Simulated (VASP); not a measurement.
# TaN (P6_3/mmc) in VASP: a series of runs

Runs on TaN. Level: PBE. Tasks: single point.

Program: VASP 6.6.1. These are calculated values, not measurements. Logs are shortened: lines on timing, memory, paths and dates and some standing lists are left out, and cuts for length are marked.

## 1. The cell of the first run

It takes space group P6_3/mmc (No. 194, hexagonal). Conventional cell: a = 2.922 Å, b = 2.922 Å, c = 5.917 Å, α = 90.00°, β = 90.00°, γ = 120.00°. Ta (site symmetry -3m) has 6 N at 2.24 Å and 8 Ta at 2.92 to 2.96 Å within 3.0 Å. N (site symmetry -6m2) has 6 Ta at 2.24 Å and 6 N at 2.92 Å within 3.0 Å.

## 2. Single point, PBE

Input file INCAR:

```
ALGO = Normal
EDIFF = 1E-6
ENCUT = 600
GGA = PE
GGA_COMPAT = False
ISIF = 2
ISMEAR = 0
LASPH = True
LCHARG = False
LREAL = False
LWAVE = False
NBANDS = 24
NELM = 120
PREC = Accurate
SIGMA = 0.01
```

Input file KPOINTS:

```
k-points
0
Gamma
  4 4 2
```

Input file POSCAR:

```
TaN
1.0
    2.9217699809      0.0000000000      0.0000000000
   -1.4608849905      2.5303270275      0.0000000000
    0.0000000000      0.0000000000      5.9165150000
Ta N
2 2
Direct
    0.0000000000      0.0000000000      0.5000000000
    0.0000000000      0.0000000000      0.0000000000
    0.3333333333      0.6666666667      0.2500000000
    0.6666666667      0.3333333333      0.7500000000
```

Potentials or basis: VASP PAW PBE potentials, release 64 (Ta_pv, N).

Launch:

```sh
cat potpaw_PBE.64/Ta_pv/POTCAR potpaw_PBE.64/N/POTCAR > POTCAR
mpirun -np 1 vasp_std > vasp.out
```

OUTCAR:

```text
EDIFF = 1E-6
   ENCUT = 600
   GGA = PE
   ISIF = 2
   ISMEAR = 0
   LASPH = True
   LREAL = False
   NELM = 120
   PREC = Accurate

 ion  position               nearest neighbor table
   1  0.000  0.000  0.500-   3 2.24   4 2.24   4 2.24   3 2.24   4 2.24   3 2.24   2 2.96   2 2.96

   2  0.000  0.000  0.000-   3 2.24   4 2.24   4 2.24   3 2.24   4 2.24   3 2.24   1 2.96   1 2.96

   3  0.333  0.667  0.250-   1 2.24   2 2.24   1 2.24   2 2.24   1 2.24   2 2.24
   4  0.667  0.333  0.750-   1 2.24   2 2.24   1 2.24   2 2.24   1 2.24   2 2.24

  LATTYP: Found a hexagonal cell.
 ALAT       =     2.9217699809
 C/A-ratio  =     2.0249763119

  Lattice vectors:

 A1 = (   2.9217699809,   0.0000000000,   0.0000000000)
 A2 = (  -1.4608849905,   2.5303270275,   0.0000000000)
 A3 = (   0.0000000000,   0.0000000000,   5.9165150000)

Analysis of symmetry for initial positions (statically):
=====================================================================
 Subroutine PRICEL returns:
 Original cell was already a primitive cell.

 Routine SETGRP: Setting up the symmetry group for a
 hexagonal supercell.

 Subroutine GETGRP returns: Found 24 space group operations
 (whereof 12 operations were pure point group operations)
 out of a pool of 24 trial point group operations.

The static configuration has the point symmetry D_3d.
 The point group associated with its full space group is D_6h.

Analysis of symmetry for dynamics (positions and initial velocities):
=====================================================================
 Subroutine PRICEL returns:
 Original cell was already a primitive cell.

 Routine SETGRP: Setting up the symmetry group for a
 hexagonal supercell.

 Subroutine GETGRP returns: Found 24 space group operations
 (whereof 12 operations were pure point group operations)
 out of a pool of 24 trial point group operations.

The dynamic configuration has the point symmetry D_3d.
 The point group associated with its full space group is D_6h.

 Subroutine INISYM returns: Found 24 space group operations
 (whereof 12 operations are pure point group operations),
 and found     1 'primitive' translations

----------------------------------------------------------------------------------------

                                     Primitive cell

  volume of cell :      43.7410

  direct lattice vectors                    reciprocal lattice vectors
     2.921769981  0.000000000  0.000000000     0.342258291  0.197602916  0.000000000
    -1.460884991  2.530327027  0.000000000     0.000000000  0.395205833  0.000000000
     0.000000000  0.000000000  5.916515000     0.000000000  0.000000000  0.169018417

  length of vectors
     2.921769981  2.921769981  5.916515000     0.395205833  0.395205833  0.169018417

  position of ions in fractional coordinates (direct lattice)
     0.000000000  0.000000000  0.500000000
     0.000000000  0.000000000  0.000000000
     0.333333333  0.666666667  0.250000000
     0.666666667  0.333333333  0.750000000

  ion indices of the primitive-cell ions
   primitive index   ion index
                 1           1
                 2           2
                 3           3
                 4           4

----------------------------------------------------------------------------------------

 KPOINTS: k-points

Automatic generation of k-mesh.
 Grid dimensions read from file:
 generate k-points for:    4    4    2

 Generating k-lattice:

  Cartesian coordinates                     Fractional coordinates (reciprocal lattice)
     0.085564573  0.049400729  0.000000000     0.250000000  0.000000000  0.000000000
     0.000000000  0.098801458  0.000000000     0.000000000  0.250000000  0.000000000
     0.000000000  0.000000000  0.084509209     0.000000000  0.000000000  0.500000000

  Length of vectors
     0.098801458  0.098801458  0.084509209

  Shift w.r.t. Gamma in fractional coordinates (k-lattice)
     0.000000000  0.000000000  0.000000000

 Subroutine IBZKPT returns following result:
 ===========================================

 Found      8 irreducible k-points:

 Following reciprocal coordinates:
            Coordinates               Weight
  0.000000  0.000000  0.000000      1.000000
  0.250000  0.000000  0.000000      6.000000
  0.500000  0.000000  0.000000      3.000000
  0.250000  0.250000  0.000000      6.000000
  0.000000  0.000000  0.500000      1.000000
  0.250000  0.000000  0.500000      6.000000
  0.500000  0.000000  0.500000      3.000000
  0.250000  0.250000  0.500000      6.000000
   k-points           NKPTS =      8   k-points in BZ     NKDIM =      8   number of bands    NBANDS=     24
   number of dos      NEDOS =    301   number of ions     NIONS =      4
   total plane-waves  NPLWV =  27648
   dimension x,y,z NGX =    24 NGY =   24 NGZ =   48
   dimension x,y,z NGXF=    48 NGYF=   48 NGZF=   96
   ions per type =               2   2
   NGX,Y,Z   is equivalent  to a cutoff of  13.66, 13.66, 13.49 a.u.
   NGXF,Y,Z  is equivalent  to a cutoff of  27.31, 27.31, 26.97 a.u.
 SYSTEM =  unknown system
   PREC   = accura    normal or accurate (medium, high low for compatibility)
   ISTART =      0    job   : 0-new  1-cont  2-samecut
   ICHARG =      2    charge: 1-file 2-atom 10-const
   ISPIN  =      1    spin polarized calculation?
   LNONCOLLINEAR =      F non collinear calculations
   LSORBIT =      F    spin-orbit coupling
   LASPH  =      T    aspherical Exc in radial PAW
   ENCUT  =  600.0 eV  44.10 Ry    6.64 a.u.   5.84  5.84 11.82*2*pi/ulx,y,z
   NELM   =    120;   NELMIN=  2; NELMDL= -5     # of ELM steps
   EDIFF  = 0.1E-05   stopping-criterion for ELM
   LREAL  =      F    real-space projection
   EDIFFG = 0.1E-04   stopping-criterion for IOM
   NSW    =      0    number of steps for IOM
   IBRION =     -1    ionic relax: 0-MD 1-quasi-New 2-CG
   NFREE  =      0    steps in history (QN), initial steepest desc. (CG)
   ISIF   =      2    stress and relaxation
   ISYM   =      2    0-nonsym 1-usesym 2-fastsym
   POTIM  = 0.5000    time-step for ionic-motion
   TEBEG  =    0.0;   TEEND  =   0.0 temperature during run
   PSTRESS=    0.0 pullay stress
   NELECT =      32.0000    total number of electrons
   NUPDOWN=      -1.0000    fix difference up-down
   EMIN   =  10.00;   EMAX   =-10.00  energy-range for DOS
   EFERMI =   0.00;   METHOD = LEGACY
   ISMEAR =     0;   SIGMA  =   0.01  broadening in eV -4-tet -1-fermi 0-gaus
   EFERMI_NEDOS =   21; number of points for ismear=-14 and -15
   IALGO  =     38    algorithm
   IMIX   =      4    mixing-type and parameters
     AMIX     =   0.40;   BMIX     =  1.00
     AMIX_MAG =   1.60;   BMIX_MAG =  1.00
  volume/ion in A,a.u.               =      10.94        73.79
  Fermi-wavevector in a.u.,A,eV,Ry     =   1.475124  2.787581 29.606163  2.175992
  Thomas-Fermi vector in A             =   2.589812
   LORBIT       =      0    0 simple, 1 ext, 2 COOP (PROOUT), +10 PAW based schemes
   GGA     = PE    functional components
   LHFCALC =     F    Hartree Fock is set to
   AEXX    =    0.0000 exact exchange contribution
   IVDW    =     0    specifies the selected vdW correction
   LEPSILON=     F    determine dielectric tensor
   LRPA    =     F    only Hartree local field effects (RPA)
 non-spin polarized calculation
 Gauss-broadening in eV      SIGMA  =   0.01
  energy-cutoff  :      600.00
  volume of cell :       43.74
 maximum number of plane-waves:      1476
 NGX is ok and might be reduce to    24

 number of electron      32.0000005 magnetization

 Free energy of the ion-electron system (eV)
  ---------------------------------------------------
  ext. energy  EPLUGINS =         0.00000000
  ---------------------------------------------------
  free energy    TOTEN  =       -43.88921413 eV

  energy without entropy =      -43.88886151  energy(sigma->0) =      -43.88903782

 E-fermi :   7.8973     XC(G=0): -13.2682

 val. band max:        7.8972670673   @ k =   0.0000   0.0000   0.0000
 cond. band min:       7.8972671069   @ k =   0.0000   0.0000   0.0000
 fundamental gap:      0.0000000396
 Fermi energy:         7.8972670871

 k-point     1 :       0.0000    0.0000    0.0000
  band No.  band energies     occupation
      1     -27.4661      2.00000
      2     -26.7215      2.00000
      3     -26.4866      2.00000
      4     -26.4866      2.00000
      5     -26.4261      2.00000
      6     -26.4261      2.00000
[... 16 lines left out ...]
     23      12.0590      0.00000
     24      14.0546      0.00000

 k-point     2 :       0.2500    0.0000    0.0000
  band No.  band energies     occupation
      1     -27.3361      2.00000
      2     -27.0411      2.00000
      3     -26.9389      2.00000
      4     -26.6449      2.00000
      5     -26.6090      2.00000
      6     -26.5411      2.00000
[... 16 lines left out ...]
     23      13.4857      0.00000
     24      14.5690      0.00000

 k-point     3 :       0.5000    0.0000    0.0000
  band No.  band energies     occupation
      1     -27.5525      2.00000
      2     -27.4161      2.00000
      3     -27.2000      2.00000
      4     -26.7284      2.00000
      5     -26.6535      2.00000
      6     -26.5672      2.00000
[... 16 lines left out ...]
     23      14.3036      0.00000
     24      15.7285      0.00000

 k-point     4 :       0.2500    0.2500    0.0000
  band No.  band energies     occupation
      1     -27.3556      2.00000
      2     -27.2335      2.00000
      3     -27.2025      2.00000
      4     -26.9448      2.00000
      5     -26.8539      2.00000
      6     -26.5674      2.00000
[... 16 lines left out ...]
     23      13.9697      0.00000
     24      15.1626      0.00000

 k-point     5 :       0.0000    0.0000    0.5000
  band No.  band energies     occupation
      1     -27.1063      2.00000
      2     -27.1063      2.00000
      3     -26.4565      2.00000
      4     -26.4565      2.00000
      5     -26.4565      2.00000
      6     -26.4565      2.00000
[... 16 lines left out ...]
     23      12.4171      0.00000
     24      12.4171      0.00000

 k-point     6 :       0.2500    0.0000    0.5000
  band No.  band energies     occupation
      1     -27.0275      2.00000
      2     -27.0275      2.00000
      3     -26.9633      2.00000
      4     -26.9633      2.00000
      5     -26.5752      2.00000
      6     -26.5752      2.00000
[... 16 lines left out ...]
     23      13.5058      0.00000
     24      13.5058      0.00000

 k-point     7 :       0.5000    0.0000    0.5000
  band No.  band energies     occupation
      1     -27.4847      2.00000
      2     -27.4847      2.00000
      3     -26.8920      2.00000
      4     -26.8920      2.00000
      5     -26.6911      2.00000
      6     -26.6911      2.00000
[... 16 lines left out ...]
     23      13.8858      0.00000
     24      13.8858      0.00000

 k-point     8 :       0.2500    0.2500    0.5000
  band No.  band energies     occupation
      1     -27.2958      2.00000
      2     -27.2958      2.00000
      3     -26.9058      2.00000
      4     -26.9058      2.00000
      5     -26.8860      2.00000
      6     -26.8860      2.00000
[... 16 lines left out ...]
     23      15.7811      0.00000
     24      15.7811      0.00000

------------------------ aborting loop because EDIFF is reached ----------------------------------------

  FORCE on cell =-STRESS in cart. coord.  units (eV):
  Direction    XX          YY          ZZ          XY          YZ          ZX
  --------------------------------------------------------------------------------------
  -------------------------------------------------------------------------------------
  Total        0.3959822      0.3959822     -0.8062988     -0.0000000      0.0000000     -0.0000000
  in kB       14.5043290     14.5043290    -29.5337052     -0.0000000      0.0000000     -0.0000000
  external PRESSURE =      -0.1750157 kB  Pullay stress =       0.0000000 kB

 VOLUME and BASIS-vectors are now :
 -----------------------------------------------------------------------------
  energy-cutoff  :      600.00
  volume of cell :       43.74
      direct lattice vectors                 reciprocal lattice vectors
     2.921769981  0.000000000  0.000000000     0.342258291  0.197602916  0.000000000
    -1.460884991  2.530327027  0.000000000     0.000000000  0.395205833  0.000000000
     0.000000000  0.000000000  5.916515000     0.000000000  0.000000000  0.169018417

 POSITION                                       TOTAL-FORCE (eV/Angst)
 -----------------------------------------------------------------------------------
      0.00000      0.00000      2.95826         0.000000     -0.000000     -0.000000
      0.00000      0.00000      0.00000         0.000000     -0.000000     -0.000000
     -0.00000      1.68688      1.47913        -0.000000      0.000000      0.000000
      1.46088      0.84344      4.43739         0.000000     -0.000000     -0.000000
 -----------------------------------------------------------------------------------
    total drift:                               -0.000000      0.000000      0.000000

  FREE ENERGIE OF THE ION-ELECTRON SYSTEM (eV)
  ---------------------------------------------------
  free  energy   TOTEN  =       -43.8892141321 eV

  energy  without entropy=      -43.8888615136  energy(sigma->0) =      -43.88903782
```

It took 17 s on 1 thread of Intel Xeon 8259CL, shared host; peak memory 0.17 GiB.

Results:

| Property | Result |
| --- | --- |
| Free energy | -43.8892 eV |
| Pressure | 0.0 GPa |
| Band gap on the k mesh | zero (filled and empty bands touch) |

Caveat: the k points lie up to 0.62 Å⁻¹ apart; spin-orbit coupling is left out, which moves the levels of the heavy elements.

## 3. Single point, PBE

Input file INCAR:

```
PREC = Accurate
ENCUT = 600
EDIFF = 1E-6
ISMEAR = 0
SIGMA = 0.01
LREAL = False
LASPH = True
NELM = 120
ALGO = Normal
ISIF = 2
LWAVE = False
LCHARG = False
GGA = PE
NBANDS = 24
GGA_COMPAT = False
```

Input file KPOINTS:

```
Automatic mesh
0
Gamma
  5 5 2
```

POSCAR is that of step 2.

Potentials or basis: VASP PAW PBE potentials, release 64 (Ta_pv, N).

Launch:

```sh
cat potpaw_PBE.64/Ta_pv/POTCAR potpaw_PBE.64/N/POTCAR > POTCAR
mpirun -np 1 vasp_std > vasp.out
```

It took 18 s on 1 thread of Intel Xeon 8259CL, shared host; peak memory 0.17 GiB.

Results (log left out):

* Free energy: -44.0700 eV
* Pressure: -0.8 GPa
* Band gap on the k mesh: zero (filled and empty bands touch)

Stress tensor (GPa, compression positive):
```
-1.62  0.00  0.00
 0.00 -1.62  0.00
 0.00  0.00  0.95
```

Levels at points of the mesh, in eV from the Fermi level:
```tsv
k point	band 13	band 14	band 15	band 16	band 17	band 18	band 19	band 20
(0.00, 0.00, 0.00)	-3.28	-1.78	-1.78	0.00	0.00	0.78	0.78	2.56
(0.00, 0.00, 0.50)	-3.63	-3.63	-0.44	-0.44	1.20	1.20	1.20	1.20
```

Caveat: the k points lie up to 0.53 Å⁻¹ apart; spin-orbit coupling is left out, which moves the levels of the heavy elements.
